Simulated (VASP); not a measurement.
# ZnSb2C (P1) in VASP: notebook, part 2 of 2

VASP 6.6.1.

## (3) Single point, PBE

Contents of INCAR:

```
SYSTEM = ZnSb2C
PREC = Accurate
ENCUT = 520
EDIFF = 1E-6
ISMEAR = -1
SIGMA = 0.146
LREAL = Auto
LASPH = .TRUE.
NELM = 80
ALGO = Normal
ISIF = 2
LWAVE = .FALSE.
LCHARG = .TRUE.
GGA = PE
LELF = .TRUE.
LVHAR = .TRUE.
NBANDS = 66
```

Contents of KPOINTS:

```
regular mesh
0
G
  2 2 2
  0 0 0
```

Contents of POSCAR:

```
ZnSb2C
1.0
    7.6547581630      0.0000000000      0.0000000000
    0.0000000000      7.6547581630      0.0000000000
    0.0000000000      0.0000000000      5.9708967051
Zn Sb C
4 8 4
Direct
    0.0340769747      0.0469602034      0.0151717580
   -0.0123294555      0.5007407051     -0.0096268622
    0.5295322091     -0.0041930783      0.0139633968
    0.5052460075      0.5089984448      0.0040546674
   -0.0165608106      0.2740641775      0.3306200220
    0.2536227741     -0.0143898733      0.7444426222
    0.0342973605      0.7271880942      0.2641514462
    0.2701953420      0.4804491431      0.7131543569
    0.4987210463      0.2536372748      0.2669548778
    0.7651431796     -0.0190218942      0.6939925784
    0.4943735543      0.7375295051      0.2980960964
    0.7276053510      0.5183493607      0.7191675241
    0.2606354058      0.2500929434      0.5003149690
    0.2566150306      0.7350070218      0.5353998165
    0.6978617595      0.2637053917      0.5480496752
    0.7781934939      0.7270851517      0.4964524001
```

Potentials or basis: VASP PAW PBE potentials, release 64 (Zn, Sb, C).

On the command line:

```bash
cat potpaw_PBE.64/Zn/POTCAR potpaw_PBE.64/Sb/POTCAR potpaw_PBE.64/C/POTCAR > POTCAR
mpirun -np 1 vasp_std > vasp.out
```

OUTCAR:

```text
SYSTEM = ZnSb2C
   PREC = Accurate
   ENCUT = 520
   EDIFF = 1E-6
   ISMEAR = -1
   LREAL = Auto
   LASPH = .TRUE.
   NELM = 80
   ISIF = 2
   GGA = PE

 ion  position               nearest neighbor table
   1  0.034  0.047  0.015-   6 2.38   5 2.59  10 2.86   7 2.86
   2  0.988  0.501  0.990-   7 2.41  12 2.57   5 2.67   8 2.73
   3  0.530  0.996  0.014-   9 2.50  11 2.62  10 2.63   6 2.66
   4  0.505  0.509  0.004-  12 2.41  11 2.48   9 2.51   8 2.51
   5  0.983  0.274  0.331-  13 2.36  15 2.54   1 2.59   2 2.67   7 3.51   8 3.54  10 3.54  12 3.57
                             9 3.73
   6  0.254  0.986  0.744-  14 2.29   1 2.38  13 2.50   3 2.66  10 3.75  11 3.76
   7  0.034  0.727  0.264-  14 2.35  16 2.40   2 2.41   1 2.86   5 3.51  11 3.53   8 3.74
   8  0.270  0.480  0.713-  13 2.17  14 2.22   4 2.51   2 2.73  12 3.51   5 3.54  11 3.60   9 3.63
                             7 3.74
   9  0.499  0.254  0.267-  15 2.27  13 2.29   3 2.50   4 2.51   8 3.63  11 3.71   5 3.73
  10  0.765  0.981  0.694-  16 2.28  15 2.39   3 2.63   1 2.86   5 3.54  12 3.56  11 3.65   6 3.75

  11  0.494  0.738  0.298-  14 2.31  16 2.48   4 2.48   3 2.62  12 3.51   7 3.53   8 3.60  10 3.65
                             9 3.71   6 3.76
  12  0.728  0.518  0.719-  16 2.11  15 2.21   4 2.41   2 2.57  11 3.51   8 3.51  10 3.56   5 3.57

  13  0.261  0.250  0.500-   8 2.17   9 2.29   5 2.36   6 2.50
  14  0.257  0.735  0.535-   8 2.22   6 2.29  11 2.31   7 2.35
  15  0.698  0.264  0.548-  12 2.21   9 2.27  10 2.39   5 2.54
  16  0.778  0.727  0.496-  12 2.11  10 2.28   7 2.40  11 2.48

  LATTYP: Found a simple tetragonal cell.
 ALAT       =     7.6547581630
 C/A-ratio  =     0.7800242121

  Lattice vectors:

 A1 = (   7.6547581630,   0.0000000000,   0.0000000000)
 A2 = (   0.0000000000,   7.6547581630,   0.0000000000)
 A3 = (   0.0000000000,   0.0000000000,   5.9708967051)

Analysis of symmetry for initial positions (statically):
=====================================================================
 Subroutine PRICEL returns:
 Original cell was already a primitive cell.

 Routine SETGRP: Setting up the symmetry group for a
 simple tetragonal supercell.

 Subroutine GETGRP returns: Found  1 space group operations
 (whereof  1 operations were pure point group operations)
 out of a pool of 16 trial point group operations.

The static configuration has the point symmetry C_1 .

Analysis of symmetry for dynamics (positions and initial velocities):
=====================================================================
 Subroutine PRICEL returns:
 Original cell was already a primitive cell.

 Routine SETGRP: Setting up the symmetry group for a
 simple tetragonal supercell.

 Subroutine GETGRP returns: Found  1 space group operations
 (whereof  1 operations were pure point group operations)
 out of a pool of 16 trial point group operations.

The dynamic configuration has the point symmetry C_1 .

 Subroutine INISYM returns: Found  1 space group operations
 (whereof  1 operations are pure point group operations),
 and found     1 'primitive' translations

----------------------------------------------------------------------------------------

                                     Primitive cell

  volume of cell :     349.8666

[... 77 lines left out ...]
  0.000000  0.000000  0.500000      1.000000
  0.500000  0.000000  0.500000      1.000000
  0.000000  0.500000  0.500000      1.000000
  0.500000  0.500000  0.500000      1.000000
   k-points           NKPTS =      8   k-points in BZ     NKDIM =      8   number of bands    NBANDS=     66
   number of dos      NEDOS =    301   number of ions     NIONS =     16
   total plane-waves  NPLWV = 172800
   dimension x,y,z NGX =    60 NGY =   60 NGZ =   48
   dimension x,y,z NGXF=   120 NGYF=  120 NGZF=   96
   ions per type =               4   8   4
   NGX,Y,Z   is equivalent  to a cutoff of  13.03, 13.03, 13.36 a.u.
   NGXF,Y,Z  is equivalent  to a cutoff of  26.06, 26.06, 26.73 a.u.
 SYSTEM =  ZnSb2C
   PREC   = accura    normal or accurate (medium, high low for compatibility)
   ISTART =      0    job   : 0-new  1-cont  2-samecut
   ICHARG =      2    charge: 1-file 2-atom 10-const
   ISPIN  =      1    spin polarized calculation?
   LNONCOLLINEAR =      F non collinear calculations
   LSORBIT =      F    spin-orbit coupling
   LASPH  =      T    aspherical Exc in radial PAW
   ENCUT  =  520.0 eV  38.22 Ry    6.18 a.u.  14.23 14.23 11.10*2*pi/ulx,y,z
   NELM   =     80;   NELMIN=  2; NELMDL= -5     # of ELM steps
   EDIFF  = 0.1E-05   stopping-criterion for ELM
   LREAL  =      T    real-space projection
   EDIFFG = 0.1E-04   stopping-criterion for IOM
   NSW    =      0    number of steps for IOM
   IBRION =     -1    ionic relax: 0-MD 1-quasi-New 2-CG
   NFREE  =      0    steps in history (QN), initial steepest desc. (CG)
   ISIF   =      2    stress and relaxation
   ISYM   =      2    0-nonsym 1-usesym 2-fastsym
   POTIM  = 0.5000    time-step for ionic-motion
   TEBEG  =    0.0;   TEEND  =   0.0 temperature during run
   PSTRESS=    0.0 pullay stress
   NELECT =     104.0000    total number of electrons
   NUPDOWN=      -1.0000    fix difference up-down
   EMIN   =  10.00;   EMAX   =-10.00  energy-range for DOS
   EFERMI =   0.00;   METHOD = LEGACY
   ISMEAR =    -1;   SIGMA  =   0.15  broadening in eV -4-tet -1-fermi 0-gaus
   EFERMI_NEDOS =   21; number of points for ismear=-14 and -15
   IALGO  =     38    algorithm
   IMIX   =      4    mixing-type and parameters
     AMIX     =   0.40;   BMIX     =  1.00
     AMIX_MAG =   1.60;   BMIX_MAG =  1.00
  volume/ion in A,a.u.               =      21.87       147.56
  Fermi-wavevector in a.u.,A,eV,Ry     =   1.092576  2.064670 16.241587  1.193723
  Thomas-Fermi vector in A             =   2.228845
   LORBIT       =      0    0 simple, 1 ext, 2 COOP (PROOUT), +10 PAW based schemes
   GGA     = PE    functional components
   LHFCALC =     F    Hartree Fock is set to
   AEXX    =    0.0000 exact exchange contribution
   IVDW    =     0    specifies the selected vdW correction
   LEPSILON=     F    determine dielectric tensor
   LRPA    =     F    only Hartree local field effects (RPA)
 non-spin polarized calculation
  energy-cutoff  :      520.00
  volume of cell :      349.87
 maximum number of plane-waves:      9444
 NGX is ok and might be reduce to    60
   NGX = 29   NGY = 29   NGZ = 23

 number of electron     103.9999994 magnetization

 Free energy of the ion-electron system (eV)
  ---------------------------------------------------
  ext. energy  EPLUGINS =         0.00000000
  ---------------------------------------------------
  free energy    TOTEN  =       -61.09657717 eV

  energy without entropy =      -60.64960226  energy(sigma->0) =      -60.87308971

 E-fermi :   6.0916     XC(G=0):  -9.7834

 val. band max:        6.0081092331   @ k =   0.0000   0.0000   0.0000
 cond. band min:       6.0918727019   @ k =   0.0000   0.5000   0.5000
 fundamental gap:      0.0837634689
 Fermi energy:         6.0916196252

 k-point     1 :       0.0000    0.0000    0.0000
  band No.  band energies     occupation
      1      -7.8683      2.00000
      2      -6.6899      2.00000
      3      -6.4237      2.00000
      4      -5.0743      2.00000
      5      -4.7625      2.00000
      6      -4.5225      2.00000
[... 525 lines left out ...]
     63       8.6969      0.00000
     64       9.0335      0.00000
 [bands above 64 left out]

------------------------ aborting loop because EDIFF is reached ----------------------------------------

  FORCE on cell =-STRESS in cart. coord.  units (eV):
  Direction    XX          YY          ZZ          XY          YZ          ZX
  --------------------------------------------------------------------------------------
  -------------------------------------------------------------------------------------
  Total        1.3889608      8.1925906      6.8493488     -0.3196847      2.8029420     -2.5279923
  in kB        6.3605997     37.5171059     31.3658715     -1.4639625     12.8357776    -11.5766743
  external PRESSURE =      25.0811924 kB  Pullay stress =       0.0000000 kB

 VOLUME and BASIS-vectors are now :
 -----------------------------------------------------------------------------
  energy-cutoff  :      520.00
  volume of cell :      349.87
      direct lattice vectors                 reciprocal lattice vectors
     7.654758163  0.000000000  0.000000000     0.130637700  0.000000000  0.000000000
     0.000000000  7.654758163  0.000000000     0.000000000  0.130637700  0.000000000
     0.000000000  0.000000000  5.970896705     0.000000000  0.000000000  0.167479032

 POSITION                                       TOTAL-FORCE (eV/Angst)
 -----------------------------------------------------------------------------------
      0.26085      0.35947      0.09059        -1.655782     -0.192090      1.239586
      7.56038      3.83305      5.91342         0.394100     -1.317093     -1.245907
      4.05344      7.62266      0.08337         0.077351     -0.729964     -0.447640
      3.86754      3.89626      0.02421        -0.791935      0.062755      0.643718
      7.52799      2.09789      1.97410        -0.004601     -0.319620      0.670207
      1.94142      7.54461      4.44499         1.571750      0.191357     -2.055487
[... 8 lines left out ...]
      5.34196      2.01860      3.27235         0.638829     -0.553612     -1.267631
      5.95688      5.56566      2.96427        -0.608329      0.901069     -1.115618
 -----------------------------------------------------------------------------------
    total drift:                                0.002522      0.005526      0.005414

  FREE ENERGIE OF THE ION-ELECTRON SYSTEM (eV)
  ---------------------------------------------------
  free  energy   TOTEN  =       -61.0965771677 eV

  energy  without entropy=      -60.6496022567  energy(sigma->0) =      -60.87308971
```

Wall time 8.7 min (1 thread of Intel Xeon 8259CL, shared host); peak memory 0.47 GiB.

Results:

```
Free energy            : -61.0966 eV
Pressure               : 2.5 GPa
Largest force          : 2.694 eV/Å
Band gap on the k mesh : zero (bands 52 and 53 overlap by 0.20 eV)
```

Forces in eV/Å, atoms in the order of the input:
```
Zn  -1.656 -0.192  1.240
Zn   0.394 -1.317 -1.246
Zn   0.077 -0.730 -0.448
Zn  -0.792  0.063  0.644
Sb  -0.005 -0.320  0.670
Sb   1.572  0.191 -2.055
Sb  -0.159  1.873  1.929
Sb  -1.223  0.008  0.454
Sb  -0.002 -0.093  1.962
Sb   0.122  0.564  0.070
Sb   0.494  0.882  1.129
Sb   1.295 -0.739 -0.525
C   -0.156 -0.536 -0.362
C    0.007 -0.001 -1.078
C    0.639 -0.554 -1.268
C   -0.608  0.901 -1.116
```

Stress tensor (GPa, compression positive):
```
 0.64 -0.15 -1.16
-0.15  3.75  1.28
-1.16  1.28  3.14
```

Caveat: the k points lie up to 0.53 Å⁻¹ apart; the atoms stand as in a frame of molecular dynamics; spin-orbit coupling is left out, which moves the levels of the heavy elements; forces of over 1 eV/Å act on the atoms, so gaps and moduli don't describe the material at rest.

## (4) Single point, PBE

Contents of INCAR:

```
PREC     = Accurate       # precision mode
ENCUT    = 520            # plane-wave cutoff, eV
EDIFF    = 1E-7           # SCF threshold, eV
ISMEAR   = -1             # smearing method
SIGMA    = 0.146          # smearing width, eV
LREAL    = Auto         
LASPH    = T              # aspherical terms in the spheres
NELM     = 100            # most SCF steps
ALGO     = Normal         # electronic algorithm
ISIF     = 2              # what is computed and relaxed
LWAVE    = F              # write WAVECAR
LCHARG   = F              # write CHGCAR
GGA      = PE             # functional
NBANDS   = 66             # bands
```

Contents of KPOINTS:

```
regular mesh
0
Gamma
  2 2 2
```

Contents of POSCAR:

```
ZnSb2C
1.0
    7.6547581630      0.0000000000      0.0000000000
    0.0000000000      7.6547581630      0.0000000000
    0.0000000000      0.0000000000      5.9708967051
Zn Sb C
4 8 4
Direct
    0.0337131487      0.0593779699      0.0364971981
   -0.0110437192      0.4917807878     -0.0309270130
    0.5468244601     -0.0093067604     -0.0156586196
    0.5068691809      0.5081560929      0.0126614148
   -0.0278851396      0.2809265759      0.3421137730
    0.2680668620     -0.0232975355      0.7294710016
    0.0484044031      0.7362764283      0.2544746753
    0.2915218159      0.4670836000      0.7094142152
    0.5085942517      0.2514340700      0.2712949294
    0.7648984952     -0.0181315983      0.6899230054
    0.5019057321      0.7407676218      0.3137161958
    0.7232012929      0.5222453688      0.7226194344
    0.2576546454      0.2296508868      0.4823602119
    0.2682497548      0.7466588595      0.4944567200
    0.7076979945      0.2402034082      0.5333704730
    0.7910154535      0.7085804521      0.4520245674
```

On the command line:

```bash
cat potpaw_PBE.64/Zn/POTCAR potpaw_PBE.64/Sb/POTCAR potpaw_PBE.64/C/POTCAR > POTCAR
mpirun -np 1 vasp_std > vasp.out
```

Wall time 10 min (1 thread of Intel Xeon 8259CL, shared host); peak memory 0.47 GiB.

It converged, with:

```
Free energy            : -60.9151 eV
Pressure               : 2.3 GPa
Largest force          : 2.715 eV/Å
Band gap on the k mesh : zero (filled and empty bands touch)
```

Forces in eV/Å, atoms in the order of the input:
```
Zn  -0.382 -0.728 -0.483
Zn   0.936 -0.634 -0.111
Zn  -0.823 -0.382  1.398
Zn  -0.661  0.472  1.352
Sb   0.273  0.209  0.427
Sb  -0.343  0.829 -0.905
Sb  -0.515  0.715  0.494
Sb  -2.049 -0.095 -0.995
Sb  -0.448 -1.157  0.766
Sb   1.418 -0.340 -1.103
Sb   1.899  0.916 -1.157
Sb   1.611 -0.495 -2.128
C    0.379  0.030  0.532
C   -1.030 -0.774  1.397
C    0.558  0.621 -0.299
C   -0.824  0.814  0.817
```

Stress tensor (GPa, compression positive):
```
 3.52 -0.09 -0.91
-0.09 -0.22  0.59
-0.91  0.59  3.50
```

Levels at points of the mesh, in eV from the Fermi level:
```csv
k point,band 48,band 49,band 50,band 51,band 52,band 53,band 54,band 55,band 56,band 57
"(0.00, 0.00, 0.00)",-1.82,-1.03,-0.33,-0.23,-0.07,0.16,0.25,0.48,0.58,0.90
"(0.50, 0.00, 0.00)",-2.05,-1.84,-1.44,-0.65,-0.32,0.56,0.64,0.75,0.94,1.35
"(0.00, 0.50, 0.00)",-2.02,-1.97,-1.46,-0.57,-0.49,0.34,0.51,0.72,1.02,1.13
"(0.50, 0.50, 0.00)",-2.33,-1.45,-1.41,-1.20,-1.08,0.19,0.52,0.66,0.84,0.95
"(0.00, 0.00, 0.50)",-1.44,-1.23,-1.09,-0.67,-0.20,0.03,0.08,0.49,0.56,1.21
"(0.50, 0.00, 0.50)",-2.06,-1.81,-1.66,-0.10,0.03,0.22,0.31,0.48,0.71,1.62
"(0.00, 0.50, 0.50)",-2.07,-1.80,-1.68,-0.26,-0.04,0.14,0.34,0.68,0.79,1.33
"(0.50, 0.50, 0.50)",-1.60,-1.16,-1.13,-0.95,-0.86,0.76,0.79,0.88,1.17,1.21
```

Caveat: the k points lie up to 0.53 Å⁻¹ apart; the atoms stand as in a frame of molecular dynamics; spin-orbit coupling is left out, which moves the levels of the heavy elements; forces of over 1 eV/Å act on the atoms, so gaps and moduli don't describe the material at rest.

## (5) Single point, r2SCAN

Contents of POSCAR:

```
ZnSb2C
1.0
    7.6547581630      0.0000000000      0.0000000000
    0.0000000000      7.6547581630      0.0000000000
    0.0000000000      0.0000000000      5.9708967051
Zn Sb C
4 8 4
Direct
    0.0354612117     -0.0051826588      0.0074982037
   -0.0246645284      0.5009852589     -0.0137984300
    0.4946499836     -0.0016345389      0.0067865853
    0.5093516891      0.4879593738      0.0048470107
   -0.0015488406      0.2533660710      0.2795739204
    0.2517381946     -0.0053292343      0.6849100231
   -0.0079605389      0.7568228645      0.2864722142
    0.2487220314      0.5088296609      0.7050969407
    0.5027410296      0.2667265192      0.2953092453
    0.7556745591     -0.0029386951      0.7360576170
    0.5077726712      0.7433571223      0.2935498781
    0.7528241751      0.4943838746      0.7150314619
    0.2468230818      0.2683506071      0.5083817641
    0.2315286731      0.7179032809      0.4878793159
    0.7219240481      0.2601345408      0.5015333790
    0.7351816844      0.7778028872      0.4989317597
```

Contents of INCAR.step1:

```
PREC = Accurate
ENCUT = 520
ISMEAR = -1
SIGMA = 0.19
LREAL = Auto
LASPH = True
NELM = 100
NBANDS = 66
GGA = PE
ALGO = Normal
EDIFF = 1E-4
LWAVE = True
LCHARG = False
```

Contents of INCAR.step2:

```
PREC = Accurate
ENCUT = 520
EDIFF = 1E-6
ISMEAR = -1
SIGMA = 0.19
LREAL = Auto
LASPH = True
NELM = 100
ALGO = Normal
ISIF = 2
LWAVE = False
LCHARG = True
METAGGA = R2SCAN
LMIXTAU = True
LELF = True
LVHAR = True
NBANDS = 66
ISTART = 1
```

Contents of KPOINTS:

```
Automatic mesh
0
Gamma
  2 2 2
```

On the command line:

```bash
cat potpaw_PBE.64/Zn/POTCAR potpaw_PBE.64/Sb/POTCAR potpaw_PBE.64/C/POTCAR > POTCAR
cp INCAR.step1 INCAR
mpirun -np 1 vasp_std > vasp.out
cp INCAR.step2 INCAR
mpirun -np 1 vasp_std > vasp.out
```

It took 24 min on 1 thread of Intel Xeon 8259CL, shared host; peak memory 0.53 GiB.

Results (log left out):

- Free energy: -268.6152 eV
- Pressure: 1.3 GPa
- Largest force: 2.379 eV/Å
- Band gap on the k mesh: zero (bands 52 and 53 overlap by 0.34 eV)

Forces on the atoms (eV/Å):
```
Zn  -0.176  0.419 -0.404
Zn   1.549  0.140  1.318
Zn  -0.320  0.141  0.144
Zn  -0.242  0.961 -0.980
Sb   0.047  0.311  0.881
Sb   0.443  0.104 -0.378
Sb  -0.350 -0.981  0.460
Sb  -0.072 -0.978  1.543
Sb  -1.494 -1.433  0.170
Sb  -0.170  0.603 -0.789
Sb  -0.957  0.378 -0.089
Sb  -1.472  0.465 -1.810
C   -0.207 -0.527 -0.811
C    0.557  1.751 -0.707
C    1.959 -0.479  0.873
C    0.902 -0.875  0.580
```

Stress tensor (GPa, compression positive):
```
 0.86  0.15  0.92
 0.15  1.85 -1.32
 0.92 -1.32  1.22
```

Levels at points of the mesh, in eV from the Fermi level:
```csv
k point,band 49,band 50,band 51,band 52,band 53,band 54,band 55,band 56
"(0.00, 0.00, 0.00)",-1.19,-0.06,0.03,0.06,0.22,0.36,0.53,0.67
"(0.50, 0.00, 0.00)",-2.09,-1.94,-0.64,-0.35,0.37,0.61,0.91,1.00
"(0.00, 0.50, 0.00)",-2.08,-1.95,-0.51,-0.37,0.52,0.57,0.76,1.04
"(0.50, 0.50, 0.00)",-1.71,-1.61,-1.54,-1.47,0.59,0.74,0.76,1.04
"(0.00, 0.00, 0.50)",-1.14,-1.05,-0.42,-0.36,-0.28,0.19,0.33,0.36
"(0.50, 0.00, 0.50)",-2.05,-1.99,-0.22,-0.14,0.05,0.31,0.64,1.02
"(0.00, 0.50, 0.50)",-2.14,-1.92,-0.16,-0.04,0.16,0.22,0.70,0.84
"(0.50, 0.50, 0.50)",-1.38,-1.32,-1.27,-1.13,0.87,0.91,1.14,1.25
```

Caveat: the k points lie up to 0.53 Å⁻¹ apart; the atoms stand as in a frame of molecular dynamics; the PAW data sets were made with another functional, which shifts forces and pressure a little; spin-orbit coupling is left out, which moves the levels of the heavy elements.

## (6) Overview

```tsv
level	cell	smearing	gap on the mesh (eV)	pressure (GPa)	largest force (eV/Å)
PBE	as given, atomic positions A	fermi-dirac 0.146 eV	none	3.5	3.06
PBE	as given, atomic positions B	fermi-dirac 0.146 eV	none	2.5	2.69
PBE	as given, atomic positions C	fermi-dirac 0.146 eV	none	2.3	2.71
r2SCAN	as given, atomic positions D	fermi-dirac 0.19 eV	none	1.3	2.38
```

Alike in all rows: task single point; potentials or basis VASP PAW PBE potentials, release 64 (Zn, Sb, C); no spin polarisation; k mesh 2 × 2 × 2; cutoff (eV) 520.

Caveats: all runs use coarse meshes; the atoms stand as in a frame of molecular dynamics; spin-orbit coupling is left out, which moves the levels of the heavy elements; forces of over 1 eV/Å act on the atoms, so gaps and moduli don't describe the material at rest (at least some runs); the PAW data sets were made with another functional, which shifts forces and pressure a little (at least some runs).

Total energies depend on the potentials used, so only differences within one code and one set of settings carry meaning.
